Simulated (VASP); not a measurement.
# Hf4F in VASP: a series of runs

Hf4F is run at these levels: PBE; tasks: single point.

Everything below comes from runs of VASP 6.6.1. Logs are shortened: lines on timing, memory, paths and dates and some standing lists are left out, and cuts for length are marked.

## 1. The cell of the first run

The cell holds a slab with vacuum, 5 atoms: a = 3.205 Å, b = 3.205 Å, c = 24.528 Å, α = 90.00°, β = 90.00°, γ = 120.00°.

## 2. Single point, PBE

INCAR

```
PREC = Accurate ; ENCUT = 640
EDIFF = 1E-6 ; ISMEAR = 0
SIGMA = 0.1 ; LREAL = F
LASPH = T ; NELM = 300
ALGO = Normal ; ISIF = 2
LWAVE = F ; LCHARG = T
LDIPOL = T ; IDIPOL = 3
DIPOL = 0.5 0.5 0.376 ; GGA = PE
LVHAR = T ; LVACPOTAV = T
NBANDS = 32 ; GGA_COMPAT = F
NELMDL = -8 ; AMIX = 0.1
BMIX = 1E-4 ; AMIX_MAG = 0.4
BMIX_MAG = 1E-4 ; KPAR = 4
```

KPOINTS

```
Automatic mesh
0
Gamma
  9 9 1
```

POSCAR

```
Hf4F
1.0
    3.2048170381      0.0000000000      0.0000000000
   -1.6024085190      2.7754529695      0.0000000000
    0.0000000000      0.0000000000     24.5281466259
Hf F
4 1
Direct
    0.6666666667      0.3333333333      0.1630779553
    0.3333333333      0.6666666667      0.2663815885
    0.6666666667      0.3333333333      0.3732987945
    0.3333333333      0.6666666667      0.4699966451
    0.5555555556      0.4444444444      0.6073898225
```

Potentials or basis: VASP PAW PBE potentials, release 64 (Hf_pv, F).

Command:

```
cat potpaw_PBE.64/Hf_pv/POTCAR potpaw_PBE.64/F/POTCAR > POTCAR
mpirun -np 4 vasp_std > vasp.out
```

OUTCAR:

```text
PREC = Accurate
   ENCUT = 640
   EDIFF = 1E-6
   ISMEAR = 0
   LREAL = F
   LASPH = T
   NELM = 300
   ISIF = 2
   GGA = PE
   NELMDL = -8
   AMIX = 0.1
   AMIX_MAG = 0.4

 ion  position               nearest neighbor table
   1  0.667  0.333  0.163-   2 3.14   2 3.14   2 3.14
   2  0.333  0.667  0.266-   1 3.14   1 3.14   1 3.14   3 3.21   3 3.21   3 3.21
   3  0.667  0.333  0.373-   4 3.01   4 3.01   4 3.01   2 3.21   2 3.21   2 3.21
   4  0.333  0.667  0.470-   3 3.01   3 3.01   3 3.01
   5  0.556  0.444  0.607-

  LATTYP: Found a hexagonal cell.
 ALAT       =     3.2048170381
 C/A-ratio  =     7.6535247829

  Lattice vectors:

 A1 = (   3.2048170381,   0.0000000000,   0.0000000000)
 A2 = (  -1.6024085190,   2.7754529695,   0.0000000000)
 A3 = (   0.0000000000,   0.0000000000,  24.5281466259)

Analysis of symmetry for initial positions (statically):
=====================================================================
 Subroutine PRICEL returns:
 Original cell was already a primitive cell.

 Routine SETGRP: Setting up the symmetry group for a
 hexagonal supercell.

 Subroutine GETGRP returns: Found  2 space group operations
 (whereof  2 operations were pure point group operations)
 out of a pool of 24 trial point group operations.

The static configuration has the point symmetry C_1h.

Analysis of symmetry for dynamics (positions and initial velocities):
=====================================================================
 Subroutine PRICEL returns:
 Original cell was already a primitive cell.

 Routine SETGRP: Setting up the symmetry group for a
 hexagonal supercell.

 Subroutine GETGRP returns: Found  2 space group operations
 (whereof  2 operations were pure point group operations)
 out of a pool of 24 trial point group operations.

The dynamic configuration has the point symmetry C_1h.

 Subroutine INISYM returns: Found  2 space group operations
 (whereof  2 operations are pure point group operations),
 and found     1 'primitive' translations

----------------------------------------------------------------------------------------

                                     Primitive cell

  volume of cell :     218.1734

  direct lattice vectors                    reciprocal lattice vectors
     3.204817038  0.000000000  0.000000000     0.312030293  0.180150774  0.000000000
    -1.602408519  2.775452969  0.000000000     0.000000000  0.360301548  0.000000000
     0.000000000  0.000000000 24.528146626     0.000000000  0.000000000  0.040769489

  length of vectors
     3.204817038  3.204817038 24.528146626     0.360301548  0.360301548  0.040769489

  position of ions in fractional coordinates (direct lattice)
     0.666666667  0.333333333  0.163077955
     0.333333333  0.666666667  0.266381589
     0.666666667  0.333333333  0.373298795
     0.333333333  0.666666667  0.469996645
     0.555555556  0.444444444  0.607389822

  ion indices of the primitive-cell ions
   primitive index   ion index
                 1           1
                 2           2
                 3           3
                 4           4
                 5           5

----------------------------------------------------------------------------------------

 KPOINTS: Automatic mesh

Automatic generation of k-mesh.
 Grid dimensions read from file:
 generate k-points for:    9    9    1

 Generating k-lattice:

  Cartesian coordinates                     Fractional coordinates (reciprocal lattice)
     0.034670033  0.020016753  0.000000000     0.111111111 -0.000000000  0.000000000
     0.000000000  0.040033505  0.000000000     0.000000000  0.111111111  0.000000000
     0.000000000  0.000000000  0.040769489     0.000000000  0.000000000  1.000000000

  Length of vectors
     0.040033505  0.040033505  0.040769489

  Shift w.r.t. Gamma in fractional coordinates (k-lattice)
     0.000000000  0.000000000  0.000000000

 Subroutine IBZKPT returns following result:
 ===========================================

 Found     25 irreducible k-points:

 Following reciprocal coordinates:
            Coordinates               Weight
  0.000000  0.000000  0.000000      1.000000
  0.111111 -0.000000  0.000000      4.000000
 -0.111111  0.111111  0.000000      2.000000
  0.222222 -0.000000  0.000000      4.000000
 -0.222222  0.222222  0.000000      2.000000
  0.333333 -0.000000  0.000000      4.000000
[... 16 lines left out ...]
 -0.222222 -0.444444  0.000000      4.000000
  0.444444  0.333333  0.000000      4.000000
   k-points           NKPTS =     25   k-points in BZ     NKDIM =     25   number of bands    NBANDS=     32
   number of dos      NEDOS =    301   number of ions     NIONS =      5
   total plane-waves  NPLWV = 164640
   dimension x,y,z NGX =    28 NGY =   28 NGZ =  210
   dimension x,y,z NGXF=    56 NGYF=   56 NGZF=  420
   ions per type =               4   1
   NGX,Y,Z   is equivalent  to a cutoff of  14.52, 14.52, 14.23 a.u.
   NGXF,Y,Z  is equivalent  to a cutoff of  29.05, 29.05, 28.47 a.u.
 SYSTEM =  unknown system
   PREC   = accura    normal or accurate (medium, high low for compatibility)
   ISTART =      0    job   : 0-new  1-cont  2-samecut
   ICHARG =      2    charge: 1-file 2-atom 10-const
   ISPIN  =      1    spin polarized calculation?
   LNONCOLLINEAR =      F non collinear calculations
   LSORBIT =      F    spin-orbit coupling
   LASPH  =      T    aspherical Exc in radial PAW
   ENCUT  =  640.0 eV  47.04 Ry    6.86 a.u.   6.61  6.61 50.60*2*pi/ulx,y,z
   NELM   =    300;   NELMIN=  2; NELMDL= -8     # of ELM steps
   EDIFF  = 0.1E-05   stopping-criterion for ELM
   LREAL  =      F    real-space projection
   EDIFFG = 0.1E-04   stopping-criterion for IOM
   NSW    =      0    number of steps for IOM
   IBRION =     -1    ionic relax: 0-MD 1-quasi-New 2-CG
   NFREE  =      0    steps in history (QN), initial steepest desc. (CG)
   ISIF   =      2    stress and relaxation
   ISYM   =      2    0-nonsym 1-usesym 2-fastsym
   POTIM  = 0.5000    time-step for ionic-motion
   TEBEG  =    0.0;   TEEND  =   0.0 temperature during run
   PSTRESS=    0.0 pullay stress
   NELECT =      47.0000    total number of electrons
   NUPDOWN=      -1.0000    fix difference up-down
   EMIN   =  10.00;   EMAX   =-10.00  energy-range for DOS
   EFERMI =   0.00;   METHOD = LEGACY
   ISMEAR =     0;   SIGMA  =   0.10  broadening in eV -4-tet -1-fermi 0-gaus
   EFERMI_NEDOS =   21; number of points for ismear=-14 and -15
   IALGO  =     38    algorithm
   IMIX   =      4    mixing-type and parameters
     AMIX     =   0.10;   BMIX     =  0.00
     AMIX_MAG =   0.40;   BMIX_MAG =  0.00
  volume/ion in A,a.u.               =      43.63       294.46
  Fermi-wavevector in a.u.,A,eV,Ry     =   0.981387  1.854552 13.104041  0.963120
  Thomas-Fermi vector in A             =   2.112389
   LORBIT       =      0    0 simple, 1 ext, 2 COOP (PROOUT), +10 PAW based schemes
   GGA     = PE    functional components
   LHFCALC =     F    Hartree Fock is set to
   AEXX    =    0.0000 exact exchange contribution
   IVDW    =     0    specifies the selected vdW correction
   LEPSILON=     F    determine dielectric tensor
   LRPA    =     F    only Hartree local field effects (RPA)
 non-spin polarized calculation
 Gauss-broadening in eV      SIGMA  =   0.10
  energy-cutoff  :      640.00
  volume of cell :      218.17
 maximum number of plane-waves:      8117
   NGX = 13   NGY = 13   NGZ =101

 dipolmoment           0.000000      0.000000     -0.011227 electrons x Angstroem

 number of electron      47.0000005 magnetization

 dipolmoment           0.000000      0.000000      0.326517 electrons x Angstroem

 Free energy of the ion-electron system (eV)
  ---------------------------------------------------
  ext. energy  EPLUGINS =         0.00000000
  ---------------------------------------------------
  free energy    TOTEN  =       -39.39033174 eV

  energy without entropy =      -39.32653018  energy(sigma->0) =      -39.35843096

 E-fermi :  -2.1946     XC(G=0):  -6.0947

 val. band max:       -2.1951958052   @ k =   0.1111  -0.0000   0.0000
 cond. band min:      -2.1905654767   @ k =  -0.2222   0.2222   0.0000
 fundamental gap:      0.0046303285
 Fermi energy:        -2.1946137491

 k-point     1 :       0.0000    0.0000    0.0000
  band No.  band energies     occupation
      1     -33.4567      2.00000
      2     -33.3084      2.00000
      3     -32.9148      2.00000
      4     -32.9096      2.00000
      5     -32.8092      2.00000
      6     -32.8091      2.00000
[... 24 lines left out ...]
     31      -0.4595      0.00000
     32      -0.4586      0.00000

 k-point     2 :       0.1111   -0.0000    0.0000
  band No.  band energies     occupation
      1     -33.4411      2.00000
      2     -33.2951      2.00000
      3     -32.9884      2.00000
      4     -32.9267      2.00000
      5     -32.8856      2.00000
      6     -32.8247      2.00000
[... 24 lines left out ...]
     31      -0.5417      0.00000
     32      -0.1898      0.00000

 k-point     3 :      -0.1111    0.1111    0.0000
  band No.  band energies     occupation
      1     -33.4410      2.00000
      2     -33.2951      2.00000
      3     -32.9847      2.00000
      4     -32.9307      2.00000
      5     -32.8856      2.00000
      6     -32.8246      2.00000
[... 24 lines left out ...]
     31      -0.5381      0.00000
     32      -0.1891      0.00000

 k-point     4 :       0.2222   -0.0000    0.0000
  band No.  band energies     occupation
      1     -33.4045      2.00000
      2     -33.2627      2.00000
      3     -33.1598      2.00000
      4     -33.0493      2.00000
      5     -32.9669      2.00000
      6     -32.8637      2.00000
[... 654 lines left out ...]
     31       0.7815      0.00000
     32       1.3729      0.00000

 k-point    23 :      -0.2222   -0.4444    0.0000
  band No.  band energies     occupation
      1     -33.4003      2.00000
      2     -33.3262      2.00000
      3     -33.2791      2.00000
      4     -33.1970      2.00000
      5     -33.1872      2.00000
      6     -33.0795      2.00000
[... 24 lines left out ...]
     31       0.7821      0.00000
     32       1.3737      0.00000

 k-point    24 :       0.4444    0.3333    0.0000
  band No.  band energies     occupation
      1     -33.3976      2.00000
      2     -33.3261      2.00000
      3     -33.2792      2.00000
      4     -33.1977      2.00000
      5     -33.1891      2.00000
      6     -33.0794      2.00000
[... 24 lines left out ...]
     31       0.7819      0.00000
     32       1.3730      0.00000

 [... further k-points ...]

------------------------ aborting loop because EDIFF is reached ----------------------------------------

  FORCE on cell =-STRESS in cart. coord.  units (eV):
  Direction    XX          YY          ZZ          XY          YZ          ZX
  --------------------------------------------------------------------------------------
  -------------------------------------------------------------------------------------
  Total       -1.2243460     -1.1617381     -6.0040163      0.0542200      0.0348134     -0.0602988
  in kB       -8.9911017     -8.5313348    -44.0910658      0.3981698      0.2556556     -0.4428097
  external PRESSURE =     -20.5378341 kB  Pullay stress =       0.0000000 kB

 VOLUME and BASIS-vectors are now :
 -----------------------------------------------------------------------------
  energy-cutoff  :      640.00
  volume of cell :      218.17
      direct lattice vectors                 reciprocal lattice vectors
     3.204817038  0.000000000  0.000000000     0.312030293  0.180150774  0.000000000
    -1.602408519  2.775452969  0.000000000     0.000000000  0.360301548  0.000000000
     0.000000000  0.000000000 24.528146626     0.000000000  0.000000000  0.040769489

 POSITION                                       TOTAL-FORCE (eV/Angst)
 -----------------------------------------------------------------------------------
      1.60241      0.92515      4.00000        -0.000573      0.000331      0.722432
     -0.00000      1.85030      6.53385         0.002292     -0.001323     -0.724303
      1.60241      0.92515      9.15633        -0.000892      0.000515     -0.037607
     -0.00000      1.85030     11.52815         0.014028     -0.008099      1.343391
      1.06827      1.23353     14.89815        -0.014855      0.008576     -1.303913
 -----------------------------------------------------------------------------------
    total drift:                               -0.000097      0.000056     -0.010543

  FREE ENERGIE OF THE ION-ELECTRON SYSTEM (eV)
  ---------------------------------------------------
  free  energy   TOTEN  =       -39.3903317426 eV

  energy  without entropy=      -39.3265301813  energy(sigma->0) =      -39.35843096

 vacuum level on the upper side and lower side of the slab         8.821         2.194
```

It took 21 min on 4 MPI ranks of AMD EPYC 7R43 (Zen 3), shared host; peak memory 0.46 GiB.

Results:

| Property | Result |
| --- | --- |
| Free energy | -39.3903 eV |
| Largest force | 1.343 eV/Å |
| Band gap on the k mesh | zero (an odd number of electrons rules out a gap without spin polarisation) |

Forces in eV/Å, atoms in the order of the input:
```
Hf  -0.001  0.000  0.722
Hf   0.002 -0.001 -0.724
Hf  -0.001  0.001 -0.038
Hf   0.014 -0.008  1.343
F   -0.015  0.009 -1.304
```

Caveat: spin-orbit coupling is left out, which moves the levels of the heavy elements.

## 3. Single point, PBE

INCAR

```
PREC     = Accurate       # precision mode
ENCUT    = 640            # plane-wave cutoff, eV
EDIFF    = 1E-6           # SCF threshold, eV
ISMEAR   = 0              # smearing method
SIGMA    = 0.1            # smearing width, eV
LREAL    = False          # projectors in reciprocal space
LASPH    = True           # aspherical terms in the spheres
NELM     = 300            # most SCF steps
ALGO     = Normal         # electronic algorithm
ISIF     = 2              # what is computed and relaxed
LWAVE    = False          # write WAVECAR
LCHARG   = True           # write CHGCAR
LDIPOL   = True         
IDIPOL   = 3            
DIPOL    = 0.5 0.5 0.382
GGA      = PE             # functional
LVHAR    = True         
LVACPOTAV= True         
NBANDS   = 32             # bands
GGA_COMPAT= False        
NELMDL   = -8           
AMIX     = 0.1          
BMIX     = 1E-4         
AMIX_MAG = 0.4          
BMIX_MAG = 1E-4         
KPAR     = 4
```

KPOINTS

```
regular mesh
0
Gamma
  9 9 1
```

Changes to POSCAR since step 2:

```diff
@@ -12,2 +12,2 @@
     0.3333333333      0.6666666667      0.4699966451
-    0.5555555556      0.4444444444      0.6073898225
+    0.7777777778      0.2222222222      0.6359284647
```

Potentials or basis: VASP PAW PBE potentials, release 64 (Hf_pv, F).

Command:

```
cat potpaw_PBE.64/Hf_pv/POTCAR potpaw_PBE.64/F/POTCAR > POTCAR
mpirun -np 4 vasp_std > vasp.out
```

Run time: 60 min. Hardware: 4 MPI ranks of AMD EPYC, shared host; peak memory 0.51 GiB.

Results (log left out):

```
Free energy            : -38.7835 eV
Largest force          : 0.739 eV/Å
Band gap on the k mesh : zero (an odd number of electrons rules out a gap without spin polarisation)
```

Forces in eV/Å, atoms in the order of the input:
```
Hf   0.000  0.000  0.735
Hf  -0.001  0.000 -0.739
Hf   0.000  0.000  0.045
Hf   0.000  0.000  0.512
F    0.000  0.000 -0.553
```

Levels at points of the mesh, in eV from the Fermi level:
```tsv
k point	band 20	band 21	band 22	band 23	band 24	band 25	band 26	band 27	band 28	band 29
(0.00, 0.00, 0.00)	0.10	0.10	0.23	0.69	0.98	0.98	1.16	1.16	1.22	1.29
```

Caveat: spin-orbit coupling is left out, which moves the levels of the heavy elements.

The gap in the log of VASP goes by the Fermi energy; the results here count the filled bands.